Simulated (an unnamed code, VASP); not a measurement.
# Te in VASP and in the unnamed code

The input INCAR:

```
PREC = Accurate
ENCUT = 520
EDIFF = 1E-6
ISMEAR = 0
SIGMA = 0.1
LREAL = False
LASPH = True
NELM = 80
ALGO = Normal
ISIF = 2
LWAVE = False
LCHARG = True
GGA = PS
LELF = True
LVHAR = True
NBANDS = 20
```

Contents of KPOINTS:

```
regular mesh
0
Gamma
  6 6 4
```

POSCAR

```
Te
1.0
    2.0255215920     -6.4253706090      0.0000000000
    2.0255215920      6.4253706090      0.0000000000
    0.0000000000      0.0000000000      5.3605949081
Te
4
Direct
    0.0980000000      0.9020000000      0.9100000000
    0.5980000000      0.4020000000      0.5900000000
    0.9020000000      0.0980000000      0.0900000000
    0.4020000000      0.5980000000      0.4100000000
```

Input for the unnamed code:

```yaml
crystal:
  lattice:
    - [2.025521592, -6.425370609, 0.0]
    - [2.025521592, 6.425370609, 0.0]
    - [0.0, 0.0, 5.3605949081]
  atoms:
    - { symbol: Te, position: [0.098, 0.902, 0.91] }
    - { symbol: Te, position: [0.598, 0.402, 0.59] }
    - { symbol: Te, position: [0.902, 0.098, 0.09] }
    - { symbol: Te, position: [0.402, 0.598, 0.41] }
basis:
  ecutwfc: 420
kpoints:
  mp_grid: { grid: [6, 6, 4] }
hamiltonian:
  xc: pbesol
scf:
  occupations: { method: gaussian, width: 0.1 }
  lower_state_search: "off"
output:
  forces: true
  stress: true
  eigenvalues: true
```

Alike in both runs: task single point; functional PBEsol; k mesh 6 × 6 × 4; occupations gaussian, width 0.1 eV; no spin polarisation.

```csv
,VASP,unnamed code
version,VASP 6.6.1,unnamed code
potentials or method,"VASP PAW PBE potentials, release 64 (Te)","scalar-relativistic, plane waves, PAW"
plane-wave cutoff (eV),520,420
valence electrons in the cell,24,64
```

The unnamed code gave:

- gap on the k mesh at the Fermi level (eV): none
- pressure (GPa): 13.8
- traceless stress, the component that is largest in VASP (GPa): 3.38
- rms of the force components (eV/Å): 1.891

Q: Which values does VASP return?

A: gap on the k mesh at the Fermi level (eV): none; pressure (GPa): 14.1; traceless stress, the component that is largest in VASP (GPa): 3.50; rms of the force components (eV/Å): 1.924.

VASP's potentials were made for PBE, not for PBEsol. Atom by atom the forces differ by 0.034 eV/Å (rms over components). A gap of «none» marks a metal or a gap that the smearing closes. With one functional, cell and mesh, what is left measures potentials, basis and numerics. VASP's potentials hold 24 valence electrons a cell and the unnamed code's 64, so a difference there can come from the potentials and not from the codes.

Neither program's run includes spin-orbit coupling.
